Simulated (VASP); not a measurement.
Runs of VASP 6.6.1 on Ba. The structure is that of space group I4/mmm (No. 139), or close to it. The cells are those of the table. 

| cell | further INCAR settings | gap on the mesh (eV) | pressure (GPa) |
| --- | --- | --- | --- |
| a = 4.577, b = 4.577, c = 4.343 Å, angles 61.7, 61.7, 56.6°, 1 atom | ALGO = Fast; EDIFF = 1e-07; NBANDS = 11 | none | -1.3 |
| a = 4.577, b = 4.577, c = 4.800 Å, angles 58.4, 58.4, 63.2°, 1 atom | ALGO = Fast; EDIFF = 1e-06; NBANDS = 11 | none | (a) |
| a = 4.459, b = 4.459, c = 4.572 Å, angles 59.2, 59.2, 61.7°, 1 atom | ALGO = Fast; EDIFF = 1e-06; NBANDS = 11 | none | -1.3 |
| a = 4.687, b = 4.687, c = 4.800 Å, angles 59.2, 59.2, 61.6°, 1 atom | ALGO = Fast; EDIFF = 1e-07; NBANDS = 11 | none | -2.0 |

Alike in all rows: task single point; level LDA; potentials or basis VASP PAW LDA potentials, release 64 (Ba_sv); no spin polarisation; k mesh 14 × 14 × 14; cutoff (eV) 520; smearing gaussian 0.15 eV.

Question: Estimate the missing entries.

Answer: (a) -1.8.

Caveats: spin-orbit coupling is left out, which moves the levels of the heavy elements.

A k mesh can miss the band edges, and the runs leave out spin-orbit coupling on Ba.

A gap of «none» marks levels without a gap at the run's occupations.

Timing: 4 timed runs behind this (LDA single point) took 3.8 to 4.3 min of wall time each, on one MPI rank of virtual AMD Turin. Launch command: `mpirun -np 1 vasp_std > vasp.out`. The hosts were shared, so the times are rough.
